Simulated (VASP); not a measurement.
**Si2Sn: single point with PBE**

The system is Si2Sn.

```
Si Sn
1.0
     4.11879    0.00000    0.00000
    -2.05940    3.56698    0.00000
     0.00000    0.00000   10.10696
Si Sn
4 2
Direct
  0.00000 0.00000 0.88448
  0.66667 0.33333 0.53442
  0.33333 0.66667 0.46558
  0.00000 0.00000 0.11552
  0.33333 0.66667 0.20761
  0.66667 0.33333 0.79239
```

* Program: VASP 6.6.1
* Task: single point
* Functional: PBE
* Potentials or basis: VASP PAW PBE potentials, release 64 (Si, Sn_d)
* Cutoff: 500 eV
* k mesh: 8 × 8 × 1
* Occupations: fermi-dirac, width 0.02 eV
* Spin: no spin polarisation

* Pressure: 1.6 GPa
* Largest force: 0.119 eV/Å
* Band gap on the k mesh: zero (filled and empty bands touch)

Forces in eV/Å, atoms in the order of the input:
```
Si   0.000  0.000  0.119
Si   0.000  0.000 -0.061
Si   0.000  0.000  0.061
Si   0.000  0.000 -0.119
Sn   0.000  0.000  0.071
Sn   0.000  0.000 -0.071
```

Stress tensor (GPa, compression positive):
```
2.12 0.00 0.00
0.00 2.12 0.00
0.00 0.00 0.52
```

Levels at points of the mesh, in eV from the Fermi level:
```tsv
k point	band 20	band 21	band 22	band 23	band 24	band 25
(0.00, 0.00, 0.00)	-0.36	-0.02	-0.01	-0.01	1.00	1.34
(0.50, 0.00, 0.00)	-2.91	-2.28	-1.66	0.30	0.43	1.23
```

Run time: 64 s on 1 thread of Intel Xeon 8481C, on a shared host, peak memory 0.25 GiB.

Caveat: the k points lie up to 0.62 Å⁻¹ apart; semilocal functionals underestimate gaps, and a narrow one can read as zero; spin-orbit coupling is left out, which moves the levels of the heavy elements.
